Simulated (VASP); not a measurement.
Crystal: SiB2.

```
Si B
1.0
     2.93000    0.00000    0.00000
     0.00000    4.78000    0.00000
     0.00000    0.00000    4.16000
Si B
2 4
Direct
  0.50000 0.50000 0.15350
  0.00000 0.00000 0.84650
  0.50000 0.69200 0.63200
  0.50000 0.30800 0.63200
  0.00000 0.19200 0.36800
  0.00000 0.80800 0.36800
```

| Property | Result |
| --- | --- |
| Program | VASP 6.6.1 |
| Task | relaxation of cell and atoms |
| Functional | PBE |
| Potentials or basis | VASP PAW PBE potentials, release 64 (Si, B) |
| Cutoff | 600 eV |
| k mesh | 5 × 4 × 4 |
| Occupations | gaussian, width 0.2 eV |
| Spin | no spin polarisation |

At the start: pressure -14.5 GPa; volume 9.71 Å³/atom.

Question: Where does the relaxation end?

Answer: Over 12 steps the energy falls by 91.7 meV/atom and the volume is 8.79 Å³/atom (-9.5 %); space group Pmmn (No. 59, to 0.1 Å) before and after.

The path:
| step | energy change (eV) | largest force (eV/Å) | pressure (GPa) | volume (Å³) |
| --- | --- | --- | --- | --- |
| 1 | 0.0000 | 0.7771 | -14.49 | 58.26 |
| 2 | -0.3291 | 1.0443 | 8.78 | 51.14 |
| 3 | -0.3813 | 0.3818 | 0.94 | 52.91 |
| 4 | -0.4579 | 0.5611 | 1.30 | 52.66 |
| 5 | -0.4664 | 0.6513 | 1.67 | 52.56 |
| 6 | -0.5137 | 0.2113 | -1.86 | 53.17 |
| 7 | -0.5174 | 0.3089 | -3.06 | 53.41 |
| 8 | -0.5384 | 0.2335 | -0.89 | 52.84 |
| 9 | -0.5384 | 0.2304 | -0.80 | 52.81 |
| 10 | -0.5481 | 0.1197 | 0.86 | 52.51 |
| 11 | -0.5481 | 0.1245 | 0.89 | 52.50 |
| 12 | -0.5503 | 0.0653 | 0.02 | 52.74 |

Final structure:
```yaml
crystal:
  lattice:
    - [2.95475, 0.00000, 0.00000]
    - [0.00000, 4.77161, 0.00000]
    - [0.00000, 0.00000, 3.74049]
  atoms:
    - { symbol: Si, position: [0.50000, 0.50000, 0.13351] }
    - { symbol: Si, position: [0.00000, 0.00000, 0.86649] }
    - { symbol: B, position: [0.50000, 0.69763, 0.61626] }
    - { symbol: B, position: [0.50000, 0.30237, 0.61626] }
    - { symbol: B, position: [0.00000, 0.19763, 0.38374] }
    - { symbol: B, position: [0.00000, 0.80237, 0.38374] }
```

Caveat: the k points lie up to 0.43 Å⁻¹ apart in the final cell, too coarse for converged energies and pressures of a metal; the relaxation stopped at a loose force limit of 0.08 eV/Å, so its end isn't a converged minimum.

Time and hardware: the PBE cell relaxation behind this (6 atoms in its input) took 2 min (wall time) on one MPI rank of Intel Xeon 8481C. Command: `mpirun -np 1 vasp_std > vasp.out`. The host was shared, so the time is rough.
